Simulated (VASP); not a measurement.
Input of a VASP 6.6.1 run:

File INCAR:

```
ALGO = Normal ; EDIFF = 1E-6
ENCUT = 520 ; GGA = PE
GGA_COMPAT = False ; ISIF = 2
ISMEAR = -1 ; ISYM = -1
LASPH = True ; LCHARG = False
LREAL = Auto ; LWAVE = False
NBANDS = 172 ; NELECT = 298.0
NELM = 120 ; PREC = Accurate
SIGMA = 0.01
```

File KPOINTS:

```
explicit points
1
Reciprocal
  0.25000000   0.25000000   0.25000000 1
```

POSCAR

```
Ga16CuN16
1.0
    6.4372426900      0.0000000000      0.0000000000
   -3.2186213500      5.5748157000      0.0000000000
    0.0000000000      0.0000000000     10.4870679900
Ga N Cu
16 16 1
Direct
    0.3353086285      0.1658617212      0.2501898464
    0.1661320795      0.3341641943      0.4970098499
    0.3442241986      0.1698827937      0.7397604544
    0.1734071464      0.3499149105      1.0079976602
    0.3349142559      0.6654462973      0.2544737272
    0.1661218105      0.8339369180      0.4967139638
    0.3345423891      0.6656248478      0.7474493805
    0.1737347812      0.8262988799      1.0081597121
    0.8346991859      0.1654911679      0.2503599649
    0.6659943988      0.3341082854      0.4917126052
    0.8296135954      0.1703770621      0.7397187166
    0.6662002907      0.3338853703      1.0026533484
    0.8344995126      0.6649383132      0.2501790094
    0.6659540484      0.8339253235      0.4970215701
    0.8303902733      0.6560089306      0.7399570777
    0.6506957382      0.8268615932      1.0078785377
    0.3318850809      0.1666672045      0.4374028584
    0.1687669881      0.3341737749      0.1914500379
    0.3411078543      0.1724982642      0.9387388962
    0.1691863968      0.3347906331      0.6861905610
    0.3330864500      0.6671648503      0.4395099428
    0.1687934510      0.8317872564      0.1915694323
    0.3327828529      0.6676867265      0.9366696161
    0.1689727356      0.8313761831      0.6854970465
    0.8335085151      0.1667119375      0.4376775974
    0.6681140752      0.3322215303      0.1893259374
    0.8296302733      0.1709075085      0.9390882566
    0.6677996454      0.3325409569      0.6808899169
    0.8335056822      0.6682848025      0.4373829225
    0.6663347875      0.8315359709      0.1913941219
    0.8277299743      0.6591069827      0.9386550450
    0.6655023239      0.8309512593      0.6862192750
    0.0015220055     -0.0001422105     -0.1233883815
```

Potentials or basis: VASP PAW PBE potentials, release 64 (Ga_d, N, Cu).

Run with:

```bash
$ cat potpaw_PBE.64/Ga_d/POTCAR potpaw_PBE.64/N/POTCAR potpaw_PBE.64/Cu/POTCAR > POTCAR
$ mpirun -np 1 vasp_std > vasp.out
```

**Question.** Predict the largest force.

**Answer.** 0.038 eV/Å.

Forces on the atoms (eV/Å):
```
Ga   0.002  0.001  0.003
Ga   0.000 -0.001 -0.002
Ga   0.016  0.011 -0.016
Ga  -0.001  0.022  0.014
Ga   0.000 -0.001  0.009
Ga   0.002 -0.001 -0.004
Ga  -0.001  0.000 -0.001
Ga   0.021 -0.012  0.015
Ga  -0.002  0.000  0.003
Ga   0.000 -0.001 -0.001
Ga  -0.017  0.010 -0.015
Ga  -0.003  0.001  0.006
Ga   0.001 -0.003  0.004
Ga   0.001  0.001 -0.001
Ga  -0.002 -0.018 -0.015
Ga  -0.017 -0.009  0.014
N   -0.002  0.000  0.001
N    0.000 -0.001 -0.007
N    0.030  0.022  0.008
N    0.001  0.001  0.003
N    0.000  0.000 -0.006
N    0.000  0.000 -0.006
N   -0.002  0.001  0.002
N    0.001 -0.001  0.004
N    0.001  0.000 -0.002
N    0.001  0.000 -0.005
N   -0.031  0.018  0.008
N    0.001  0.000  0.006
N   -0.001  0.002  0.001
N    0.001  0.001 -0.008
N   -0.004 -0.036  0.008
N    0.000 -0.001  0.003
Cu   0.002 -0.002 -0.023
```

Caveat: the cell carries a net charge on a neutralising background, which shifts energy and pressure.

The PBE single point behind this (33 atoms in its input) took 4.2 min of wall time on one MPI rank of Intel Xeon Platinum 8488C (Sapphire Rapids). The host was shared with other jobs.
